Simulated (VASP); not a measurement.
The system is CdSe.

```
Cd Se
1.0
     3.89597    0.00000    0.00000
     0.00000    3.89597    0.00000
     0.00000    0.00000    4.99599
Cd Se
1 1
Direct
  0.00000 0.00000 0.00000
  0.00000 0.00000 0.50000
```

The cell was generated, and may not be a known phase.

* Program: VASP 6.6.1
* Task: relaxation of cell and atoms
* Functional: PBE
* Potentials or basis: VASP PAW PBE potentials, release 64 (Cd, Se)
* Cutoff: 600 eV
* k mesh: 14 × 14 × 12
* Occupations: gaussian, width 0.1 eV
* Spin: no spin polarisation

At the start: pressure 0.4 GPa; volume 37.92 Å³/atom.

Task: How do energy, volume and symmetry change on relaxing?

Result: Over 30 steps the energy falls by 300.6 meV/atom and the volume is 24.52 Å³/atom (-35.3 %); space group P4/mmm (No. 123, to 0.1 Å) before and after.

Step by step:
```
step  energy change (eV)  largest force (eV/Å)  pressure (GPa)  volume (Å³)
   1              0.0000                0.0000            0.42        75.83
   2             -0.0032                0.0000           -0.50        76.93
   3             -0.0039                0.0000           -0.24        76.60
   4             -0.0052                0.0000           -0.27        76.12
   5             -0.0099                0.0000           -0.34        74.68
   6             -0.0232                0.0000           -0.45        71.82
   7             -0.0706                0.0000           -0.63        66.18
   8             -0.3118                0.0000           -1.23        55.28
   9              0.6759                0.0000           39.07        35.45
  10             -0.3997                0.0000           -0.81        52.47
  11             -0.4675                0.0000            6.92        43.68
  12             -0.5071                0.0000            2.03        47.32
  13             -0.5095                0.0000            3.02        46.34
  14             -0.5098                0.0000            3.07        46.30
  15             -0.5103                0.0000            3.21        46.16
  16             -0.5108                0.0000            3.51        45.89
  17             -0.5115                0.0000            3.48        45.90
  18             -0.5134                0.0000            3.42        45.94
  19             -0.5171                0.0000            3.30        46.02
  20             -0.5241                0.0000            3.06        46.17
  21             -0.5368                0.0000            2.62        46.47
  22             -0.5582                0.0000            1.86        47.07
  23             -0.5866                0.0000            0.56        48.25
  24             -0.5945                0.0000           -1.26        50.56
  25             -0.5986                0.0000           -0.70        49.69
  26             -0.5986                0.0000           -0.76        49.76
  27             -0.6001                0.0000           -0.54        49.57
  28             -0.6009                0.0000           -0.21        49.30
  29             -0.6010                0.0000           -0.14        49.21
  30             -0.6012                0.0000            0.00        49.04
```

Final structure:
```
CELL_PARAMETERS angstrom
2.82973 0.00000 0.00000
0.00000 2.82973 0.00000
0.00000 0.00000 6.12428
ATOMIC_POSITIONS crystal
Cd 0.00000 0.00000 0.00000
Se 0.00000 0.00000 0.50000
```

Caveat: the volume moved by over 15 % at a fixed basis, so the end points are rough.

The PBE cell relaxation behind this (2 atoms in its input) took 22 min (wall time) on one MPI rank of Intel Xeon 6975P-C (Granite Rapids). Command: `mpirun -np 1 vasp_std > vasp.out`. The host was shared, so the time is rough.
